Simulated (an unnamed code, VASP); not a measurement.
**Al in VASP and in the unnamed code**

```
Al
1.0
     2.83598    0.00000    0.00000
    -1.41799    2.45603    0.00000
     0.00000    0.00000    4.57335
Al
2
Direct
  0.33333 0.66667 0.25000
  0.66667 0.33333 0.75000
```

Alike in both runs: functional LDA; k mesh 13 × 13 × 7; occupations fermi-dirac, width 0.1 eV; no spin polarisation.

The unnamed code relaxed the structure, and its values are those at the end. VASP's run is a single point on that final structure, the one shown.

|  | VASP | unnamed code |
| --- | --- | --- |
| version | VASP 6.6.1 | unnamed code |
| potentials or method | VASP PAW LDA potentials, release 64 (Al), cutoff 520 eV | plane waves (420 eV) with PAW, scalar-relativistic |
| valence electrons in the cell | 6 | 6 |

|  | VASP | unnamed code | unnamed code less VASP |
| --- | --- | --- | --- |
| pressure (GPa) | 0.1 | 0.0 | -0.08 |

LDA's correlation is that of Perdew and Zunger in VASP and of Perdew and Wang (1992) in the unnamed code.

How long it took:

- unnamed code: 2.4 s of wall time on 2 threads of an Arm Neoverse V2.

Each time is that of a single run on a shared host, so it is rough. The unnamed code's time covers its whole relaxation, of 6 steps. The unnamed code was a development build. These times show the scale of the cost.
